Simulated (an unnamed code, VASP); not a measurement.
GaAs in VASP and in the unnamed code

```
CELL_PARAMETERS angstrom
-1.88077 1.88077 3.02585
1.88077 -1.88077 3.02585
1.88077 1.88077 -3.02585
ATOMIC_POSITIONS crystal
Ga 0.00000 0.00000 0.00000
As 0.50000 0.50000 0.00000
```

Alike in both runs: task single point; functional PBE0; k mesh 5 × 5 × 5; occupations fermi-dirac, width 0.05 eV; no spin polarisation.

```csv
,VASP,unnamed code
version,VASP 6.6.1,unnamed code
potentials or method,"VASP PAW PBE potentials, release 64 (Ga_d, As)",unnamed-code PAW
plane-wave cutoff (eV),520,420
valence electrons in the cell,18,28
```

|  | VASP | unnamed code | unnamed code less VASP |
| --- | --- | --- | --- |
| gap on the k mesh at the Fermi level (eV) | none | none | - |
| pressure (GPa) | -6.0 | -5.9 | +0.11 |
| traceless stress, the component that is largest in VASP (GPa) | -2.85 | -2.83 | +0.013 |

A gap of «none» marks a metal or a gap that the smearing closes. VASP's potentials hold 18 valence electrons a cell and the unnamed code's 28, so a difference there can come from the potentials and not from the codes.

The k mesh is coarse, so the values compare programs but aren't converged.

Run times:

- unnamed code: 26 s of wall time on 1 NVIDIA H100 GPU, with 2 threads of an AMD EPYC 7R13 (Zen 3).

Each run was timed once on a shared host, so it is rough. A run may also have computed things that aren't shown. The unnamed code was a development build.
